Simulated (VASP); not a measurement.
# TaN (P-6m2) in VASP: further runs, part 2 of 2

VASP 6.6.1. Earlier steps stand in the parts before.

## 3. Single point, PBE

This run uses another cell than the first one, of 10.92 Å³/atom.

The input, INCAR:

```
SYSTEM = TaN
PREC = Accurate ; ENCUT = 520
EDIFF = 1E-6 ; ISMEAR = -1
SIGMA = 0.15 ; LREAL = .FALSE.
LASPH = .TRUE. ; NELM = 100
ALGO = Normal ; ISIF = 2
LWAVE = .FALSE. ; LCHARG = .TRUE.
GGA = PE ; LELF = .TRUE.
LVHAR = .TRUE. ; NBANDS = 15
```

The input, KPOINTS:

```
Automatic mesh
0
G
  18 18 14
  0 0 0
```

The input, POSCAR:

```
TaN
1.0
    2.9504707845      0.0000000000      0.0000000000
   -1.4752353923      2.5551826525      0.0000000000
    0.0000000000      0.0000000000      2.8973536948
Ta N
1 1
Direct
    0.3333333333      0.6666666667      0.5000000000
    0.0000000000      0.0000000000      0.0000000000
```

Potentials or basis: VASP PAW PBE potentials, release 64 (Ta_pv, N).

On the command line:

```
> cat potpaw_PBE.64/Ta_pv/POTCAR potpaw_PBE.64/N/POTCAR > POTCAR
> mpirun -np 1 vasp_std > vasp.out
```

Run time: 3.2 min. Hardware: 1 thread of AMD EPYC 7R43 (Zen 3), shared host; peak memory 0.18 GiB.

Results (log left out):

| Property | Result |
| --- | --- |
| Free energy | -22.4493 eV |
| Pressure | 0.7 GPa |
| Band gap on the k mesh | zero (bands 8 and 9 overlap by 0.30 eV) |

Stress tensor (GPa, compression positive):
```
0.60 0.00 0.00
0.00 0.60 0.00
0.00 0.00 0.76
```

Levels at points of the mesh, in eV from the Fermi level:
| k point | band 4 | band 5 | band 6 | band 7 | band 8 | band 9 | band 10 | band 11 | band 12 | band 13 |
| --- | --- | --- | --- | --- | --- | --- | --- | --- | --- | --- |
| (0.00, 0.00, 0.00) | -17.71 | -4.53 | -4.53 | -4.18 | -2.95 | 2.08 | 3.49 | 3.49 | 3.90 | 3.90 |
| (0.50, 0.00, 0.00) | -15.47 | -8.24 | -5.16 | -3.45 | -3.19 | 2.93 | 3.92 | 5.11 | 5.18 | 7.27 |
| (0.00, 0.00, 0.50) | -15.14 | -9.30 | -3.73 | -3.73 | -0.11 | -0.11 | 2.32 | 3.27 | 3.27 | 8.06 |
| (0.50, 0.00, 0.50) | -15.74 | -7.28 | -6.17 | -5.63 | -0.42 | 4.03 | 5.22 | 5.88 | 6.93 | 9.97 |

Caveat: spin-orbit coupling is left out, which moves the levels of the heavy elements.

## 4. Single point, PBE (11.14 Å³/atom)

This run uses another cell than the first one, of 11.14 Å³/atom.

The input, INCAR:

```
ALGO = Normal
EDIFF = 1E-6
ENCUT = 520
GGA = PE
ISIF = 2
ISMEAR = -1
LASPH = True
LCHARG = False
LREAL = False
LWAVE = False
NBANDS = 15
NELM = 60
PREC = Accurate
SIGMA = 0.15
```

The input, KPOINTS:

```
k-points
0
Gamma
  18 18 14
```

The input, POSCAR:

```
TaN
1.0
    2.9711793728      0.0000000000      0.0000000000
   -1.4855896864      2.5731168161      0.0000000000
    0.0000000000      0.0000000000      2.9142484981
Ta N
1 1
Direct
    0.3333333333      0.6666666667      0.5000000000
    0.0000000000      0.0000000000      0.0000000000
```

Potentials or basis: VASP PAW PBE potentials, release 64 (Ta_pv, N).

On the command line:

```
> cat potpaw_PBE.64/Ta_pv/POTCAR potpaw_PBE.64/N/POTCAR > POTCAR
> mpirun -np 1 vasp_std > vasp.out
```

OUTCAR:

```text
EDIFF = 1E-6
   ENCUT = 520
   GGA = PE
   ISIF = 2
   ISMEAR = -1
   LASPH = True
   LREAL = False
   NELM = 60
   PREC = Accurate

 ion  position               nearest neighbor table
   1  0.333  0.667  0.500-   2 2.25   2 2.25   2 2.25   2 2.25   2 2.25   2 2.25
   2  0.000  0.000  0.000-   1 2.25   1 2.25   1 2.25   1 2.25   1 2.25   1 2.25

  LATTYP: Found a hexagonal cell.
 ALAT       =     2.9711793728
 C/A-ratio  =     0.9808389641

  Lattice vectors:

[... 616 lines left out ...]

 [... further k-points ...]

------------------------ aborting loop because EDIFF is reached ----------------------------------------

  FORCE on cell =-STRESS in cart. coord.  units (eV):
  Direction    XX          YY          ZZ          XY          YZ          ZX
  --------------------------------------------------------------------------------------
  -------------------------------------------------------------------------------------
  Total       -0.8113052     -0.8113052     -0.7927259     -0.0000000      0.0000000      0.0000000
  in kB      -58.3418103    -58.3418103    -57.0057544     -0.0000000      0.0000000      0.0000000
  external PRESSURE =     -57.8964583 kB  Pullay stress =       0.0000000 kB

 VOLUME and BASIS-vectors are now :
 -----------------------------------------------------------------------------
  energy-cutoff  :      520.00
  volume of cell :       22.28
      direct lattice vectors                 reciprocal lattice vectors
     2.971179373  0.000000000  0.000000000     0.336566688  0.194316868  0.000000000
    -1.485589686  2.573116816  0.000000000     0.000000000  0.388633735  0.000000000
     0.000000000  0.000000000  2.914248498     0.000000000  0.000000000  0.343141637

 POSITION                                       TOTAL-FORCE (eV/Angst)
 -----------------------------------------------------------------------------------
     -0.00000      1.71541      1.45712         0.000000      0.000000      0.000000
      0.00000      0.00000      0.00000        -0.000000      0.000000      0.000000
 -----------------------------------------------------------------------------------
    total drift:                                0.000000     -0.000000     -0.000000

  FREE ENERGIE OF THE ION-ELECTRON SYSTEM (eV)
  ---------------------------------------------------
  free  energy   TOTEN  =       -22.4424517135 eV

  energy  without entropy=      -22.4329724611  energy(sigma->0) =      -22.43771209
```

It took 3 min on 1 thread of AMD EPYC 7R43 (Zen 3), shared host; peak memory 0.18 GiB.

Results:

```yaml
Free_energy: -22.4425 eV
Pressure: -5.8 GPa
Band_gap_on_the_k_mesh: zero (bands 8 and 9 overlap by 0.29 eV)
```

Levels at points of the mesh, in eV from the Fermi level:
| k point | band 4 | band 5 | band 6 | band 7 | band 8 | band 9 | band 10 | band 11 | band 12 | band 13 |
| --- | --- | --- | --- | --- | --- | --- | --- | --- | --- | --- |
| (0.00, 0.00, 0.00) | -17.56 | -4.45 | -4.45 | -4.09 | -2.91 | 1.93 | 3.41 | 3.41 | 3.79 | 3.79 |
| (0.50, 0.00, 0.00) | -15.40 | -8.13 | -5.05 | -3.37 | -3.15 | 2.86 | 3.79 | 5.00 | 5.03 | 7.09 |
| (0.00, 0.00, 0.50) | -15.09 | -9.17 | -3.67 | -3.67 | -0.11 | -0.11 | 2.28 | 3.20 | 3.20 | 7.88 |
| (0.50, 0.00, 0.50) | -15.62 | -7.16 | -6.08 | -5.53 | -0.45 | 3.90 | 5.07 | 5.72 | 6.74 | 9.71 |

Caveat: the cell stands under tension; spin-orbit coupling is left out, which moves the levels of the heavy elements.

## 5. Relaxation of shape and atoms at fixed volume, PBE (10.70 Å³/atom)

The input, INCAR:

```
  PREC = Accurate
  ENCUT = 600
  EDIFF = 1E-6
  ISMEAR = -1
  SIGMA = 0.15
  LREAL = False
  LASPH = True
  NELM = 100
  ALGO = Normal
  ISIF = 4
  LWAVE = False
  LCHARG = False
  GGA = PE
  IBRION = 2
  NSW = 80
  EDIFFG = -0.001
```

The input, KPOINTS:

```
regular mesh
0
Gamma
  18 18 14
```

The input, POSCAR:

```
TaN
1.0
    2.9306683705      0.0000000000      0.0000000000
   -1.4653341853      2.5380332589      0.0000000000
    0.0000000000      0.0000000000      2.8779077821
Ta N
1 1
Direct
    0.3333333333      0.6666666667      0.5000000000
    0.0000000000      0.0000000000      0.0000000000
```

On the command line:

```
> cat potpaw_PBE.64/Ta_pv/POTCAR potpaw_PBE.64/N/POTCAR > POTCAR
> mpirun -np 1 vasp_std > vasp.out
```

Wall time 4.3 min (1 thread of AMD EPYC 7R43 (Zen 3), shared host); peak memory 0.19 GiB.

It converged, with:

```
Free energy               : -22.4397 eV
Energy gained by relaxing : 0.0 meV/atom
Ionic steps               : 4
Pressure after relaxing   : 7.7 GPa
Band gap on the k mesh    : zero (bands 8 and 9 overlap by 0.30 eV)
```

Final structure:
```
Ta N
1.0
     2.92921    0.00000    0.00000
    -1.46461    2.53677    0.00000
     0.00000    0.00000    2.88077
Ta N
1 1
Direct
  0.33333 0.66667 0.50000
  0.00000 0.00000 0.00000
```

Levels at points of the mesh, in eV from the Fermi level:
| k point | band 6 | band 7 | band 8 | band 9 | band 10 | band 11 |
| --- | --- | --- | --- | --- | --- | --- |
| (0.00, 0.00, 0.00) | -4.61 | -4.28 | -2.98 | 2.25 | 3.57 | 3.57 |
| (0.50, 0.00, 0.00) | -5.28 | -3.54 | -3.22 | 3.00 | 4.05 | 5.22 |
| (0.00, 0.00, 0.50) | -3.79 | -3.79 | -0.12 | -0.12 | 2.36 | 3.34 |
| (0.50, 0.00, 0.50) | -6.25 | -5.74 | -0.39 | 4.18 | 5.39 | 6.05 |

Caveat: spin-orbit coupling is left out, which moves the levels of the heavy elements.

## 6. Summary

```csv
task,cell,cutoff (eV),gap on the mesh (eV),pressure (GPa)
single point,"a = 2.929, b = 2.929, c = 2.880 Å, angles 90.0, 90.0, 120.0°, 2 atoms",520,none,7.8
single point,"a = 2.950, b = 2.950, c = 2.897 Å, angles 90.0, 90.0, 120.0°, 2 atoms",520,none,0.7
single point,"a = 2.971, b = 2.971, c = 2.914 Å, angles 90.0, 90.0, 120.0°, 2 atoms",520,none,-5.8
relaxation of shape and atoms at fixed volume,"relaxed from a = 2.931, b = 2.931, c = 2.878 Å, angles 90.0, 90.0, 120.0°, 2 atoms",600,none,7.7
```

Alike in all rows: level PBE; potentials or basis VASP PAW PBE potentials, release 64 (Ta_pv, N); no spin polarisation; k mesh 18 × 18 × 14; smearing fermi-dirac 0.15 eV.

Caveats: spin-orbit coupling is left out, which moves the levels of the heavy elements; the cell stands under pressure (at least some runs); the cell stands under tension (at least some runs).

Absolute energies hang on the potentials; compare differences alone.
